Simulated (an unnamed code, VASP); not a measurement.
## Two plane-wave programs on KMgF3

```
K Mg F
1.0
     3.98590    0.00000    0.00000
     0.00000    3.98590    0.00000
     0.00000    0.00000    3.98590
K Mg F
1 1 3
Direct
  0.50000 0.50000 0.50000
  0.00000 0.00000 0.00000
  0.50000 0.00000 0.00000
  0.00000 0.50000 0.00000
  0.00000 0.00000 0.50000
```

Alike in both runs: task relaxation of cell and atoms; functional PBE; k mesh 6 × 6 × 6; no spin polarisation.

|  | VASP | unnamed code |
| --- | --- | --- |
| version | VASP 6.6.1 | unnamed code |
| potentials or method | VASP PAW PBE potentials, release 64 (K_sv, Mg, F), cutoff 600 eV | plane waves, PAW |
| occupations | gaussian, width 0.01 eV | fixed |
| valence electrons in the cell | 32 | 40 |

|  | VASP | unnamed code | unnamed code less VASP |
| --- | --- | --- | --- |
| relaxed volume (Å³/atom) | 13.24 | 13.34 | +0.101 |
| relaxed length of the cell vector where the two differ most in proportion (Å) | 4.045 | 4.055 | +0.0102 |

VASP's potentials hold 32 valence electrons a cell and the unnamed code's 40, so a difference there can come from the potentials and not from the codes.
